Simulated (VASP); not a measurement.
Runs of VASP 6.6.1 on AlGa3N4. The structure is that of space group Pm (No. 6), or close to it. The cells are those of the table. 

| cell | gap on the mesh (eV) | pressure (GPa) | largest force (eV/Å) |
| --- | --- | --- | --- |
| a = 5.293, b = 3.258, c = 5.313 Å, 8 atoms | 2.46 | -4.0 | 0.73 |
| a = 5.216, b = 3.211, c = 5.395 Å, 8 atoms | 2.69 | (b) | 0.39 |
| a = 5.062, b = 3.116, c = 5.559 Å, 8 atoms | (a) | 4.1 | 0.44 |
| a = 5.062, b = 3.116, c = 5.641 Å, 8 atoms | (c) | 1.2 | 0.56 |

Alike in all rows: task single point; level r2SCAN; potentials or basis VASP PAW PBE potentials, release 64 (Al, Ga_d, N); no spin polarisation; k mesh 6 × 8 × 4; cutoff (eV) 520; smearing gaussian 0.05 eV.

Q: Fill in the values left out.

A: (a) 2.95; (b) -2.0; (c) 2.80.

Caveats: the PAW data sets were made with another functional, which shifts forces and pressure a little; the stress differs along the axes, from -12 to 10 GPa (at least some runs); the stress differs along the axes, from -6 to 5 GPa (at least some runs); the stress differs along the axes, from -3 to 8 GPa (at least some runs); the stress differs along the axes, from -9 to 7 GPa (at least some runs).

A k mesh can miss the band edges, and the runs leave out spin-orbit coupling on Ga.

Timing: 4 timed runs behind this (r2SCAN single point; inputs of 8 atoms) took 6.4 to 8.5 min of wall time each, on one MPI rank of AMD EPYC 9R45 (Zen 5). Launch command: `mpirun -np 1 vasp_std > vasp.out`. The hosts were shared with other jobs.
